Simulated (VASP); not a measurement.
## NaF: relaxation of cell and atoms with r2SCAN

Crystal: NaF.

```
Na F
1.0
     0.00000    2.29707    2.29707
     2.29707    0.00000    2.29707
     2.29707    2.29707    0.00000
Na F
1 1
Cartesian
  0.0000 0.0000 0.0000
  2.2971 2.2971 2.2971
```

| Quantity | Value |
| --- | --- |
| Program | VASP 6.6.1 |
| Task | relaxation of cell and atoms |
| Functional | r2SCAN |
| Potentials or basis | VASP PAW PBE potentials, release 64 (Na_sv, F) |
| Cutoff | 1250 eV |
| k mesh | 8 × 8 × 8 |
| Occupations | gaussian, width 0.01 eV |
| Spin | no spin polarisation |
| Dipole correction | no |
| Further INCAR settings | ALGO = Normal; EDIFF = 1e-07; IBRION = 2; EDIFFG = -0.001; NSW = 80; ISIF = 3 |

```yaml
Pressure_after_relaxing: 0.0 GPa
Band_gap_on_the_k_mesh: 7.28 eV
```

Final structure:
```
CELL_PARAMETERS angstrom
0.00000 2.29707 2.29707
2.29707 0.00000 2.29707
2.29707 2.29707 0.00000
ATOMIC_POSITIONS crystal
Na 0.00000 0.00000 0.00000
F 0.50000 0.50000 0.50000
```

Levels at points of the mesh, in eV from the valence-band top:
```tsv
k point	band 4	band 5	band 6	band 7	band 8	band 9	band 10	band 11	band 12
(0.00, 0.00, 0.00)	-19.39	-19.39	0.00	0.00	0.00	7.28	20.28	20.28	20.28
(0.50, 0.00, 0.00)	-19.40	-18.88	-1.61	-0.27	-0.27	11.78	13.67	21.67	21.67
(0.50, 0.50, 0.00)	-19.45	-19.45	-1.31	-0.42	-0.42	14.20	14.28	15.10	21.42
```

Wall time 3.5 min on 1 thread of Intel(R) Xeon(R) Platinum 8259CL CPU @ 2.50GHz (Skylake/Cascade Lake), on a shared host, peak memory 0.26 GiB.

Caveat: the relaxation stopped at its first step, so nothing moved; the PAW data sets were made with another functional, which shifts forces and pressure a little.
